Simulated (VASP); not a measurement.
Write the native input for VASP 6.6.1 that does the following.

- Task: single point
- Functional: PBE
- Potentials or basis: VASP PAW PBE potentials, release 64 (Zn, O)
- Cutoff: 520 eV
- k mesh: 6 × 6 × 6
- Occupations: gaussian, width 0.1 eV
- Spin: no spin polarisation
- Dipole correction: no
- Further INCAR settings: ALGO = Normal; EDIFF = 1e-06; NBANDS = 19

The structure of ZnO2 lies in POSCAR:

```
ZnO2
1.0
   -1.6663450900      2.0297208100      2.2677168200
    1.6663450900     -2.0297208100      2.2677168200
    1.6663450900      2.0297208100     -2.2677168200
Zn O
1 2
Direct
    0.0000000000      0.0000000000      0.0000000000
    0.6332160100      0.5000000000      0.1332160100
    0.3667839900      0.5000000000      0.8667839900
```

The input as run:

INCAR

```
SYSTEM = ZnO2
  ALGO = Normal
  EDIFF = 1E-6
  ENCUT = 520
  GGA = PE
  ISIF = 2
  ISMEAR = 0
  LASPH = .TRUE.
  LCHARG = .TRUE.
  LELF = .TRUE.
  LREAL = .FALSE.
  LVHAR = .TRUE.
  LWAVE = .FALSE.
  NBANDS = 19
  NELM = 60
  PREC = Accurate
  SIGMA = 0.1
```

KPOINTS

```
k-points
0
G
  6 6 6
  0 0 0
```

Potentials or basis: VASP PAW PBE potentials, release 64 (Zn, O).

Command:

```console
$ cat potpaw_PBE.64/Zn/POTCAR potpaw_PBE.64/O/POTCAR > POTCAR
$ mpirun -np 1 vasp_std > vasp.out
```

It gave:

```json
{
 "Pressure": "66.6 GPa",
 "Largest force": "34.603 eV/Å",
 "Band gap on the k mesh": "zero (band 12 reaches 5.17 eV, above the bottom of band 13 at 4.50 eV)"
}
```

Caveat: the k points lie up to 0.41 Å⁻¹ apart; the standard files for N, O and F lose accuracy on very short bonds; forces of over 1 eV/Å act on the atoms, so gaps and moduli don't describe the material at rest.

It took 47 s on 1 thread of AMD EPYC 7R43 64-Core Processor (Zen 3) (shared host), peak memory 0.13 GiB.
